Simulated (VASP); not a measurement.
Sn4Pd:

```
CELL_PARAMETERS angstrom
3.22085 -5.72260 0.00000
3.22085 5.72260 0.00000
0.00000 0.00000 6.38860
ATOMIC_POSITIONS crystal
Sn 0.95792 0.70454 0.83010
Sn 0.04208 0.29546 0.83010
Sn 0.70454 0.95792 0.16990
Sn 0.29546 0.04208 0.16990
Sn 0.54208 0.79546 0.66990
Sn 0.45792 0.20454 0.66990
Sn 0.79546 0.54208 0.33010
Sn 0.20454 0.45792 0.33010
Pd 0.50000 0.50000 0.00000
Pd 0.00000 0.00000 0.50000
```

- Program: VASP 6.6.1
- Task: relaxation of cell and atoms
- Functional: LDA
- Potentials or basis: VASP PAW LDA potentials, release 64 (Sn_d, Pd)
- Cutoff: 600 eV
- k mesh: 8 × 8 × 8
- Occupations: gaussian, width 0.1 eV
- Spin: no spin polarisation

At the start: pressure -2.1 GPa; volume 23.55 Å³/atom.

Q: How do energy, volume and symmetry change on relaxing?

A: Over 20 steps the energy falls by 4.3 meV/atom and the volume is 22.95 Å³/atom (-2.6 %); space group Ccce (No. 68, to 0.1 Å) before and after.

Step by step:
| step | energy change (eV) | largest force (eV/Å) | pressure (GPa) | volume (Å³) |
| --- | --- | --- | --- | --- |
| 1 | 0.0000 | 0.1183 | -2.11 | 235.50 |
| 2 | -0.0176 | 0.1091 | 1.75 | 225.11 |
| 3 | -0.0425 | 0.0221 | -0.02 | 229.52 |
| 4 | -0.0425 | 0.0229 | 0.03 | 229.40 |
| 5 | -0.0428 | 0.0174 | 0.03 | 229.39 |
| 6 | -0.0429 | 0.0107 | 0.03 | 229.37 |
| 7 | -0.0429 | 0.0088 | 0.02 | 229.37 |
| 8 | -0.0430 | 0.0084 | -0.01 | 229.49 |
| 9 | -0.0431 | 0.0093 | -0.05 | 229.57 |
| 10 | -0.0431 | 0.0068 | -0.01 | 229.47 |
| 11 | -0.0431 | 0.0058 | 0.00 | 229.43 |
| 12 | -0.0431 | 0.0040 | 0.03 | 229.34 |
| 13 | -0.0431 | 0.0056 | 0.02 | 229.38 |
| 14 | -0.0431 | 0.0043 | 0.03 | 229.37 |
| 15 | -0.0431 | 0.0053 | 0.02 | 229.37 |
| 16 | -0.0432 | 0.0025 | 0.02 | 229.40 |
| 17 | -0.0432 | 0.0014 | 0.01 | 229.41 |
| 18 | -0.0432 | 0.0011 | 0.01 | 229.44 |
| 19 | -0.0432 | 0.0014 | -0.02 | 229.51 |
| 20 | -0.0432 | 0.0013 | -0.01 | 229.46 |

Final structure:
```xyz
10
Lattice="3.1892 -5.6749 0.0000 3.1892 5.6749 0.0000 0.0000 0.0000 6.3394" Properties=species:S:1:pos:R:3 pbc="T T T"
Sn    5.3043   -1.4327    5.2676
Sn    1.0741    1.4327    5.2676
Sn    5.3043    1.4327    1.0717
Sn    1.0741   -1.4327    1.0717
Sn    4.2634    1.4327    4.2414
Sn    2.1151   -1.4327    4.2414
Sn    4.2634   -1.4327    2.0979
Sn    2.1151    1.4327    2.0979
Pd    3.1892    0.0000    0.0000
Pd    0.0000    0.0000    3.1697
```

The LDA cell relaxation behind this (10 atoms in its input) took 2.2 h (wall time) on 4 MPI ranks of Intel Xeon Platinum 8559C (Emerald Rapids). Launch command: `mpirun -np 4 vasp_std > vasp.out`. The host was shared with other jobs, which can slow a run.
